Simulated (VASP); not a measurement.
Input of a VASP 6.6.1 run:

POSCAR

```
CaO
1.0
    0.0000000000      2.2063720441      2.2063720441
    2.2063720441      0.0000000000      2.2063720441
    2.2063720441      2.2063720441      0.0000000000
Ca O
1 1
Direct
    0.0000000000      0.0000000000      0.0000000000
    0.5000000000      0.5000000000      0.5000000000
```

INCAR.step1

```
PREC = Accurate ; ENCUT = 660
ISMEAR = 0 ; SIGMA = 0.02
LREAL = F ; LASPH = T
NELM = 120 ; NBANDS = 15
GGA = PE ; ALGO = Normal
EDIFF = 1E-5 ; LWAVE = T
LCHARG = F ; GGA_COMPAT = F
```

File INCAR.step2:

```
PREC = Accurate ; ENCUT = 660
EDIFF = 1E-6 ; ISMEAR = 0
SIGMA = 0.02 ; LREAL = F
LASPH = T ; NELM = 120
ALGO = Normal ; ISIF = 2
LWAVE = F ; LCHARG = T
METAGGA = R2SCAN ; LMIXTAU = T
LELF = T ; LVHAR = T
NBANDS = 15 ; ISTART = 1
GGA_COMPAT = F
```

KPOINTS

```
Automatic mesh
0
Gamma
  14 14 14
```

Potentials or basis: VASP PAW PBE potentials, release 64 (Ca_sv, O).

Run with:

```sh
$ cat potpaw_PBE.64/Ca_sv/POTCAR potpaw_PBE.64/O/POTCAR > POTCAR
$ cp INCAR.step1 INCAR
$ mpirun -np 1 vasp_std > vasp.out
$ cp INCAR.step2 INCAR
$ mpirun -np 1 vasp_std > vasp.out
```

(1) Estimate the band gap on the k mesh.

(2) What does it give for the pressure?

## Answers

(1) 3.93 eV (least direct gap 4.16 eV).

(2) 52.6 GPa.

Caveat: the cell stands under pressure; the PAW data sets were made with another functional, which shifts forces and pressure a little.

Time and hardware: the r2SCAN single point behind this (2 atoms in its input) took 6.3 min on one MPI rank of Intel Xeon 8481C. The host was shared, so the time is rough.
